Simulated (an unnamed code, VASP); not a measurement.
SiGeS3: VASP beside the unnamed code

```
CELL_PARAMETERS angstrom
3.40572 0.00000 0.00000
0.00000 3.25774 6.45395
0.00000 -3.25774 6.45395
ATOMIC_POSITIONS crystal
Si 0.00000 0.06040 0.06040
Ge 0.50000 0.56342 0.56342
S 0.50000 0.95411 0.95411
S 0.00000 0.89159 0.42248
S 0.00000 0.42248 0.89159
```

Alike in both runs: task single point; functional r2SCAN; k mesh 8 × 6 × 6; occupations gaussian, width 0.02 eV; no spin polarisation.

```csv
,VASP,unnamed code
version,VASP 6.6.1,unnamed code
potentials or method,"VASP PAW PBE potentials, release 64 (Si, Ge_d, S), cutoff 550 eV","scalar-relativistic, plane waves, PAW"
valence electrons in the cell,36,36
```

The unnamed code gave:

```
gap on the k mesh at the Fermi level (eV)                     : 1.95
least direct gap on the mesh (eV)                             : 2.14
pressure (GPa)                                                : -1.3
traceless stress, the component that is largest in VASP (GPa) : 0.20
rms of the force components (eV/Å)                            : 0.121
```

**Question.** What did VASP give for the same quantities?

**Answer.** gap on the k mesh at the Fermi level (eV): 1.96; least direct gap on the mesh (eV): 2.14; pressure (GPa): -1.4; traceless stress, the component that is largest in VASP (GPa): 0.20; rms of the force components (eV/Å): 0.133.

VASP's potentials were made for PBE, not for r2SCAN. Atom by atom the forces differ by 0.013 eV/Å (rms over components).

Cost of the runs:

|  | VASP | unnamed code |
| --- | --- | --- |
| wall time | not given | 7.0 min |
| run on | 1 core | 1 thread |
| processor | Intel Xeon 8259CL | Intel Xeon at 2.5 GHz (Skylake/Cascade Lake) |
| launch command | `mpirun -np 1 vasp_std > vasp.out` | `dft run input.yaml --threads 1 --pin off --max-ram 2560MiB --backend cpu --events-out ev --progress --plain --runs-dir out` |

Each time is that of a single run on a host shared with other jobs, which can slow it. A run may also have computed things that aren't shown. The unnamed code was a development build.
